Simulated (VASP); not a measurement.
Here is a VASP 6.6.1 calculation.

Contents of INCAR:

```
SYSTEM = BaZrO3
PREC = Accurate
ENCUT = 600
EDIFF = 1E-7
ISMEAR = 0
SIGMA = 0.02
LREAL = .False.
LASPH = .True.
NELM = 120
ALGO = Normal
ISIF = 3
LWAVE = .False.
LCHARG = .False.
IBRION = 2
NSW = 100
EDIFFG = -0.002
GGA_COMPAT = .False.
NELMIN = 4
```

Contents of KPOINTS:

```
regular mesh
0
Gamma
  6 6 6
  0 0 0
```

POSCAR

```
BaZrO3
1.0
    4.2000000000      0.0000000000      0.0000000000
    0.0000000000      4.2000000000      0.0000000000
    0.0000000000      0.0000000000      4.2000000000
Ba Zr O
1 1 3
Direct
    0.0000000000      0.0000000000      0.0000000000
    0.5000000000      0.5000000000      0.5000000000
    0.5000000000      0.5000000000      0.0000000000
    0.0000000000      0.5000000000      0.5000000000
    0.5000000000      0.0000000000      0.5000000000
```

Potentials or basis: VASP PAW LDA potentials, release 64 (Ba_sv, Zr_sv, O).

The run is started by

```bash
$ cat potpaw_LDA.64/Ba_sv/POTCAR potpaw_LDA.64/Zr_sv/POTCAR potpaw_LDA.64/O/POTCAR > POTCAR
$ mpirun -np 1 vasp_std > vasp.out
```

Problem. Estimate the space group after relaxing (to 0.1 Å).

Solution. Pm-3m (No. 221).

Problem. What does it give for the relaxed volume?

Solution. 14.37 Å³/atom.

Final structure:
```xyz
5
Lattice="4.1577 0.0000 0.0000 0.0000 4.1577 0.0000 0.0000 0.0000 4.1577" Properties=species:S:1:pos:R:3 pbc="T T T"
Ba    0.0000    0.0000    0.0000
Zr    2.0789    2.0789    2.0789
O     2.0789    2.0789    0.0000
O     0.0000    2.0789    2.0789
O     2.0789    0.0000    2.0789
```

Cost: the LDA cell relaxation behind this (5 atoms in its input) needed 3.5 min on one MPI rank of Intel Xeon 8481C. The host was shared with other jobs, which can slow a run.
